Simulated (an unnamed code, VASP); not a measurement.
## Two plane-wave programs on Ca3Zr2N

File INCAR:

```
SYSTEM = Ca3Zr2N
PREC = Accurate
ENCUT = 520
EDIFF = 1E-6
ISMEAR = 0
SIGMA = 0.1
LREAL = .FALSE.
LASPH = .TRUE.
NELM = 80
ALGO = Normal
ISIF = 2
LWAVE = .FALSE.
LCHARG = .FALSE.
GGA = PE
NBANDS = 38
```

File KPOINTS:

```
Automatic mesh
0
G
  6 6 4
  0 0 0
```

The input POSCAR:

```
Ca3Zr2N
1.0
    4.9322193500      0.0000000000      0.0000000000
   -2.4661096800      4.2714272500      0.0000000000
    0.0000000000      0.0000000000      5.8102522800
Ca Zr N
3 2 1
Direct
    0.5000000000      0.0000000000      0.0000000000
    0.0000000000      0.5000000000      0.0000000000
    0.5000000000      0.5000000000      0.0000000000
    0.0000000000      0.0000000000      0.2133001100
    0.0000000000      0.0000000000      0.7866998900
    0.0000000000      0.0000000000      0.5000000000
```

Input for the unnamed code:

```yaml
crystal:
  lattice:
    - [4.93221935, 0.0, 0.0]
    - [-2.46610968, 4.27142725, 0.0]
    - [0.0, 0.0, 5.81025228]
  atoms:
    - { symbol: Ca, position: [0.5, 0.0, 0.0] }
    - { symbol: Ca, position: [0.0, 0.5, 0.0] }
    - { symbol: Ca, position: [0.5, 0.5, 0.0] }
    - { symbol: Zr, position: [0.0, 0.0, 0.21330011] }
    - { symbol: Zr, position: [0.0, 0.0, 0.78669989] }
    - { symbol: "N", position: [0.0, 0.0, 0.5] }
basis:
  ecutwfc: 420
kpoints:
  mp_grid: { grid: [6, 6, 4] }
hamiltonian:
  xc: pbe
scf:
  occupations: { method: gaussian, width: 0.1 }
  lower_state_search: "off"
output:
  forces: true
  stress: true
  eigenvalues: true
```

Alike in both runs: task single point; functional PBE; k mesh 6 × 6 × 4; occupations gaussian, width 0.1 eV; no spin polarisation.

|  | VASP | unnamed code |
| --- | --- | --- |
| version | VASP 6.6.1 | unnamed code |
| potentials or method | VASP PAW PBE potentials, release 64 (Ca_sv, Zr_sv, N) | scalar-relativistic, plane waves, PAW |
| plane-wave cutoff (eV) | 520 | 420 |
| valence electrons in the cell | 59 | 59 |

```csv
,VASP,unnamed code,unnamed code less VASP
gap on the k mesh at the Fermi level (eV),none,none,-
rms of the force components (eV/Å),1.650,1.595,-0.0551
```

Atom by atom the forces differ by 0.055 eV/Å (rms over components). A gap of «none» marks a metal or a gap that the smearing closes. The functional is the same, so the differences come from potentials, cutoffs and numerics.

Time and hardware:

|  | unnamed code | VASP |
| --- | --- | --- |
| wall time | 3 s | not given |
| run on | 1 thread | 1 core |
| processor | AMD EPYC 9R45 (Zen 5) | Intel Xeon Platinum 8488C (Sapphire Rapids) |
| launch command | `dft run input.yaml --threads 1 --pin off --max-ram 2560MiB --backend cpu --events-out ev --progress --plain --runs-dir out` | `mpirun -np 1 vasp_std > vasp.out` |

Each time is that of a single run on a shared host, so it is rough. A time includes anything else that the run computed. The unnamed code was a development build. These times show the scale of the cost.
